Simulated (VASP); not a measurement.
Wanted: the native input for a VASP 6.6.1 run.

```yaml
Task: relaxation of cell and atoms
Functional: PBE
Potentials_or_basis: VASP PAW PBE potentials, release 64 (Ir)
Cutoff: 500 eV
k_mesh: 18 × 18 × 18
Occupations: gaussian, width 0.1 eV
Spin: no spin polarisation
Dipole_correction: no
Further_INCAR_settings: ALGO = Normal; EDIFF = 1e-07; IBRION = 2; EDIFFG = -0.005; NSW = 100; ISIF = 3
```

The structure of Ir lies in POSCAR:

```
Ir
1.0
    0.0000000000      1.9376272249      1.9376272249
    1.9376272249      0.0000000000      1.9376272249
    1.9376272249      1.9376272249      0.0000000000
Ir
1
Direct
    0.0000000000      0.0000000000      0.0000000000
```

These files were run (other wordings do the same):

INCAR

```
SYSTEM = Ir
PREC = Accurate
ENCUT = 500
EDIFF = 1E-7
ISMEAR = 0
SIGMA = 0.1
LREAL = .False.
LASPH = .True.
NELM = 120
ALGO = Normal
ISIF = 3
LWAVE = .False.
LCHARG = .False.
GGA = PE
IBRION = 2
NSW = 100
EDIFFG = -0.005
GGA_COMPAT = .False.
NELMIN = 4
```

KPOINTS

```
regular mesh
0
Gamma
  18 18 18
  0 0 0
```

Potentials or basis: VASP PAW PBE potentials, release 64 (Ir).

Run with:

```bash
$ cat potpaw_PBE.64/Ir/POTCAR > POTCAR
$ mpirun -np 1 vasp_std > vasp.out
```

It gave:

| Item | Value |
| --- | --- |
| Relaxed volume | 14.52 Å³/atom |
| Relaxed cell | a = 2.738 Å, b = 2.738 Å, c = 2.738 Å, α = 60.00°, β = 60.00°, γ = 60.00° |
| Space group after relaxing (to 0.1 Å) | Fm-3m (No. 225) |
| Energy gained by relaxing | 0.1 meV/atom |
| Ionic steps | 3 |
| Pressure after relaxing | 0.0 GPa |
| Band gap on the k mesh | zero (an odd number of electrons rules out a gap without spin polarisation) |

Caveat: spin-orbit coupling is left out, which moves the levels of the heavy elements.

It took 30 s on 1 thread of Intel Xeon 8481C, with other jobs on the host, peak memory 0.15 GiB.
